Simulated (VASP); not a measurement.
# SnO2 (R-3m) in VASP: single point with LDA

Aim: the single point of SnO2 with LDA.

All numbers are computed with VASP 6.6.1; they aren't measurements. Logs are shortened: lines on timing, memory, paths and dates and some standing lists are left out, and cuts for length are marked.

## Step 1: The cell of the first run

The structure is trigonal, space group R-3m (No. 166). The conventional cell has a = 3.234 Å, b = 3.234 Å, c = 14.402 Å, α = 90.00°, β = 90.00°, γ = 120.00°. Sn (site symmetry -3m) has 6 O at 2.13 Å within 2.8 Å. O (site symmetry 3m) has 3 Sn at 2.13 Å and 3 O at 2.76 Å within 2.8 Å.

## Step 2: Single point, LDA

The input, INCAR:

```
PREC = Accurate ; ENCUT = 600
EDIFF = 1E-6 ; ISMEAR = 0
SIGMA = 0.01 ; LREAL = False
LASPH = True ; NELM = 120
ALGO = Normal ; ISIF = 2
LWAVE = False ; LCHARG = True
GGA = CA ; LELF = True
LVHAR = True ; NBANDS = 20
GGA_COMPAT = False
```

The input, KPOINTS:

```
Automatic mesh
0
Gamma
  8 8 8
```

The input, POSCAR:

```
SnO2
1.0
    1.6170930000      0.9336290000      4.8005930000
   -1.6170930000      0.9336290000      4.8005930000
    0.0000000000     -1.8672580000      4.8005930000
Sn O
1 2
Direct
    0.5000000000      0.5000000000      0.5000000000
    0.2371700000      0.2371700000      0.2371700000
    0.7628300000      0.7628300000      0.7628300000
```

Potentials or basis: VASP PAW LDA potentials, release 64 (Sn_d, O).

The run is started by

```
> cat potpaw_LDA.64/Sn_d/POTCAR potpaw_LDA.64/O/POTCAR > POTCAR
> mpirun -np 1 vasp_std > vasp.out
```

OUTCAR:

```text
PREC = Accurate
   ENCUT = 600
   EDIFF = 1E-6
   ISMEAR = 0
   LREAL = False
   LASPH = True
   NELM = 120
   ISIF = 2
   GGA = CA

 ion  position               nearest neighbor table
   1  0.500  0.500  0.500-   2 2.13   3 2.13   2 2.13   2 2.13   3 2.13   3 2.13
   2  0.237  0.237  0.237-   1 2.13   1 2.13   1 2.13
   3  0.763  0.763  0.763-   1 2.13   1 2.13   1 2.13

  LATTYP: Found a trigonal (rhomboedric) cell.
 ALAT       =     5.1509558367
 COS(alpha) =     0.8028828836

  Lattice vectors:

 A1 = (   1.6170930000,   0.9336290000,   4.8005930000)
 A2 = (  -1.6170930000,   0.9336290000,   4.8005930000)
 A3 = (   0.0000000000,  -1.8672580000,   4.8005930000)

Analysis of symmetry for initial positions (statically):
=====================================================================
 Subroutine PRICEL returns:
 Original cell was already a primitive cell.

 Routine SETGRP: Setting up the symmetry group for a
 trigonal (rhombohedral) supercell.

 Subroutine GETGRP returns: Found 12 space group operations
 (whereof 12 operations were pure point group operations)
 out of a pool of 12 trial point group operations.

The static configuration has the point symmetry D_3d.

Analysis of symmetry for dynamics (positions and initial velocities):
=====================================================================
 Subroutine PRICEL returns:
 Original cell was already a primitive cell.

 Routine SETGRP: Setting up the symmetry group for a
 trigonal (rhombohedral) supercell.

 Subroutine GETGRP returns: Found 12 space group operations
 (whereof 12 operations were pure point group operations)
 out of a pool of 12 trial point group operations.

The dynamic configuration has the point symmetry D_3d.

 Subroutine INISYM returns: Found 12 space group operations
 (whereof 12 operations are pure point group operations),
 and found     1 'primitive' translations

----------------------------------------------------------------------------------------

                                     Primitive cell

  volume of cell :      43.4866

  direct lattice vectors                    reciprocal lattice vectors
     1.617093000  0.933629000  4.800593000     0.309196812  0.178514878  0.069435866
    -1.617093000  0.933629000  4.800593000    -0.309196812  0.178514878  0.069435866
     0.000000000 -1.867258000  4.800593000     0.000000000 -0.357029755  0.069435866

  length of vectors
     5.150955837  5.150955837  5.150955794     0.363719080  0.363719080  0.363719103

  position of ions in fractional coordinates (direct lattice)
     0.500000000  0.500000000  0.500000000
     0.237170000  0.237170000  0.237170000
     0.762830000  0.762830000  0.762830000

  ion indices of the primitive-cell ions
   primitive index   ion index
                 1           1
                 2           2
                 3           3

----------------------------------------------------------------------------------------

 KPOINTS: Automatic mesh

Automatic generation of k-mesh.
 Grid dimensions read from file:
 generate k-points for:    8    8    8

 Generating k-lattice:

  Cartesian coordinates                     Fractional coordinates (reciprocal lattice)
     0.038649601  0.022314360  0.008679483     0.125000000  0.000000000  0.000000000
    -0.038649601  0.022314360  0.008679483     0.000000000  0.125000000  0.000000000
     0.000000000 -0.044628719  0.008679483     0.000000000  0.000000000  0.125000000

  Length of vectors
     0.045464885  0.045464885  0.045464888

  Shift w.r.t. Gamma in fractional coordinates (k-lattice)
     0.000000000  0.000000000  0.000000000

 Subroutine IBZKPT returns following result:
 ===========================================

 Found     65 irreducible k-points:

 Following reciprocal coordinates:
            Coordinates               Weight
  0.000000  0.000000  0.000000      1.000000
  0.125000  0.000000  0.000000      6.000000
  0.250000  0.000000  0.000000      6.000000
  0.375000 -0.000000 -0.000000      6.000000
  0.500000  0.000000  0.000000      3.000000
  0.125000  0.125000  0.000000      6.000000
[... 16 lines left out ...]
  0.250000  0.125000  0.125000      6.000000
  0.375000  0.125000  0.125000      6.000000
 [... further k-points ...]
   k-points           NKPTS =     65   k-points in BZ     NKDIM =     65   number of bands    NBANDS=     20
   number of dos      NEDOS =    301   number of ions     NIONS =      3
   total plane-waves  NPLWV =  74088
   dimension x,y,z NGX =    42 NGY =   42 NGZ =   42
   dimension x,y,z NGXF=    84 NGYF=   84 NGZF=   84
   ions per type =               1   2
   NGX,Y,Z   is equivalent  to a cutoff of  13.56, 13.56, 13.56 a.u.
   NGXF,Y,Z  is equivalent  to a cutoff of  27.11, 27.11, 27.11 a.u.
 SYSTEM =  unknown system
   PREC   = accura    normal or accurate (medium, high low for compatibility)
   ISTART =      0    job   : 0-new  1-cont  2-samecut
   ICHARG =      2    charge: 1-file 2-atom 10-const
   ISPIN  =      1    spin polarized calculation?
   LNONCOLLINEAR =      F non collinear calculations
   LSORBIT =      F    spin-orbit coupling
   LASPH  =      T    aspherical Exc in radial PAW
   ENCUT  =  600.0 eV  44.10 Ry    6.64 a.u.  10.29 10.29 10.29*2*pi/ulx,y,z
   NELM   =    120;   NELMIN=  2; NELMDL= -5     # of ELM steps
   EDIFF  = 0.1E-05   stopping-criterion for ELM
   LREAL  =      F    real-space projection
   EDIFFG = 0.1E-04   stopping-criterion for IOM
   NSW    =      0    number of steps for IOM
   IBRION =     -1    ionic relax: 0-MD 1-quasi-New 2-CG
   NFREE  =      0    steps in history (QN), initial steepest desc. (CG)
   ISIF   =      2    stress and relaxation
   ISYM   =      2    0-nonsym 1-usesym 2-fastsym
   POTIM  = 0.5000    time-step for ionic-motion
   TEBEG  =    0.0;   TEEND  =   0.0 temperature during run
   PSTRESS=    0.0 pullay stress
   NELECT =      26.0000    total number of electrons
   NUPDOWN=      -1.0000    fix difference up-down
   EMIN   =  10.00;   EMAX   =-10.00  energy-range for DOS
   EFERMI =   0.00;   METHOD = LEGACY
   ISMEAR =     0;   SIGMA  =   0.01  broadening in eV -4-tet -1-fermi 0-gaus
   EFERMI_NEDOS =   21; number of points for ismear=-14 and -15
   IALGO  =     38    algorithm
   IMIX   =      4    mixing-type and parameters
     AMIX     =   0.40;   BMIX     =  1.00
     AMIX_MAG =   1.60;   BMIX_MAG =  1.00
  volume/ion in A,a.u.               =      14.50        97.82
  Fermi-wavevector in a.u.,A,eV,Ry     =   1.379158  2.606231 25.879338  1.902078
  Thomas-Fermi vector in A             =   2.504154
   LORBIT       =      0    0 simple, 1 ext, 2 COOP (PROOUT), +10 PAW based schemes
   GGA     = CA    functional components
   LHFCALC =     F    Hartree Fock is set to
   AEXX    =    0.0000 exact exchange contribution
   IVDW    =     0    specifies the selected vdW correction
   LEPSILON=     F    determine dielectric tensor
   LRPA    =     F    only Hartree local field effects (RPA)
 non-spin polarized calculation
 Gauss-broadening in eV      SIGMA  =   0.01
  energy-cutoff  :      600.00
  volume of cell :       43.49
 maximum number of plane-waves:      1468
 NGX is ok and might be reduce to    42

 number of electron      26.0000002 magnetization

 Free energy of the ion-electron system (eV)
  ---------------------------------------------------
  ext. energy  EPLUGINS =         0.00000000
  ---------------------------------------------------
  free energy    TOTEN  =       -20.44147685 eV

  energy without entropy =      -20.44147685  energy(sigma->0) =      -20.44147685

 E-fermi :   3.0926     XC(G=0): -10.5620

 val. band max:        2.9856169450   @ k =  -0.1250   0.2500   0.1250
 cond. band min:       4.7585430705   @ k =   0.0000   0.0000   0.0000
 fundamental gap:      1.7729261255
 Fermi energy:         3.0926072714

 k-point     1 :       0.0000    0.0000    0.0000
  band No.  band energies     occupation
      1     -16.9076      2.00000
      2     -16.7214      2.00000
      3     -16.7214      2.00000
      4     -16.5244      2.00000
      5     -16.5244      2.00000
      6     -14.7393      2.00000
[... 12 lines left out ...]
     19      19.9109      0.00000
     20      19.9120      0.00000

 k-point     2 :       0.1250    0.0000    0.0000
  band No.  band energies     occupation
      1     -16.8779      2.00000
      2     -16.8055      2.00000
      3     -16.6896      2.00000
      4     -16.5529      2.00000
      5     -16.5245      2.00000
      6     -14.6215      2.00000
[... 12 lines left out ...]
     19      17.6030      0.00000
     20      19.9962      0.00000

 k-point     3 :       0.2500    0.0000    0.0000
  band No.  band energies     occupation
      1     -17.1283      2.00000
      2     -16.7014      2.00000
      3     -16.6343      2.00000
      4     -16.5818      2.00000
      5     -16.5019      2.00000
      6     -14.2567      2.00000
[... 12 lines left out ...]
     19      16.0596      0.00000
     20      19.6747      0.00000

 k-point     4 :       0.3750   -0.0000   -0.0000
  band No.  band energies     occupation
      1     -17.3717      2.00000
      2     -16.6679      2.00000
      3     -16.6212      2.00000
      4     -16.5275      2.00000
      5     -16.4345      2.00000
      6     -13.7475      2.00000
[... 12 lines left out ...]
     19      15.4499      0.00000
     20      17.4204      0.00000

 k-point     5 :       0.5000    0.0000    0.0000
  band No.  band energies     occupation
      1     -17.4646      2.00000
      2     -16.6763      2.00000
      3     -16.6230      2.00000
      4     -16.4874      2.00000
      5     -16.3986      2.00000
      6     -13.4705      2.00000
[... 12 lines left out ...]
     19      15.8679      0.00000
     20      16.0830      0.00000
[... 353 lines left out ...]
      6     -13.5002      2.00000
[... 12 lines left out ...]
     19      15.3357      0.00000
     20      19.2976      0.00000

 k-point    22 :       0.1250    0.1250    0.1250
  band No.  band energies     occupation
      1     -16.9077      2.00000
      2     -16.7213      2.00000
      3     -16.7213      2.00000
      4     -16.5243      2.00000
      5     -16.5243      2.00000
      6     -14.7249      2.00000
[... 12 lines left out ...]
     19      19.7728      0.00000
     20      19.9435      0.00000

 k-point    23 :       0.2500    0.1250    0.1250
  band No.  band energies     occupation
      1     -16.8783      2.00000
      2     -16.8060      2.00000
      3     -16.6895      2.00000
      4     -16.5529      2.00000
      5     -16.5246      2.00000
      6     -14.5979      2.00000
[... 12 lines left out ...]
     19      17.5853      0.00000
     20      20.0309      0.00000

 k-point    24 :       0.3750    0.1250    0.1250
  band No.  band energies     occupation
      1     -17.1297      2.00000
      2     -16.7022      2.00000
      3     -16.6342      2.00000
      4     -16.5818      2.00000
      5     -16.5019      2.00000
      6     -14.2266      2.00000
[... 12 lines left out ...]
     19      16.0109      0.00000
     20      18.9547      0.00000

 [... further k-points ...]

------------------------ aborting loop because EDIFF is reached ----------------------------------------

  FORCE on cell =-STRESS in cart. coord.  units (eV):
  Direction    XX          YY          ZZ          XY          YZ          ZX
  --------------------------------------------------------------------------------------
  -------------------------------------------------------------------------------------
  Total       -2.5173077     -2.5173072     -1.9831835      0.0000000      0.0000000      0.0000000
  in kB      -92.7451932    -92.7451775    -73.0664507      0.0000000      0.0000000      0.0000000
  external PRESSURE =     -86.1856072 kB  Pullay stress =       0.0000000 kB

 VOLUME and BASIS-vectors are now :
 -----------------------------------------------------------------------------
  energy-cutoff  :      600.00
  volume of cell :       43.49
      direct lattice vectors                 reciprocal lattice vectors
     1.617093000  0.933629000  4.800593000     0.309196812  0.178514878  0.069435866
    -1.617093000  0.933629000  4.800593000    -0.309196812  0.178514878  0.069435866
     0.000000000 -1.867258000  4.800593000     0.000000000 -0.357029755  0.069435866

 POSITION                                       TOTAL-FORCE (eV/Angst)
 -----------------------------------------------------------------------------------
      0.00000      0.00000      7.20089         0.000000      0.000000      0.000000
      0.00000      0.00000      3.41567        -0.000000     -0.000000     -0.619416
      0.00000      0.00000     10.98611        -0.000000      0.000000      0.619416
 -----------------------------------------------------------------------------------
    total drift:                                0.000000      0.000000     -0.000000

  FREE ENERGIE OF THE ION-ELECTRON SYSTEM (eV)
  ---------------------------------------------------
  free  energy   TOTEN  =       -20.4414768548 eV

  energy  without entropy=      -20.4414768548  energy(sigma->0) =      -20.44147685
```

Run time: 1.8 min. Hardware: 1 thread of Intel Xeon (Emerald Rapids), shared host; peak memory 0.25 GiB.

Results:

| Property | Result |
| --- | --- |
| Free energy | -20.4415 eV |
| Pressure | -8.6 GPa |
| Largest force | 0.619 eV/Å |
| Band gap on the k mesh | 1.77 eV (least direct gap 1.90 eV) |

Forces on the atoms (eV/Å):
```
Sn   0.000  0.000  0.000
O    0.000  0.000 -0.619
O    0.000  0.000  0.619
```

Caveat: the cell stands under tension; spin-orbit coupling is left out, which moves the levels of the heavy elements. A k mesh can miss the band edges.
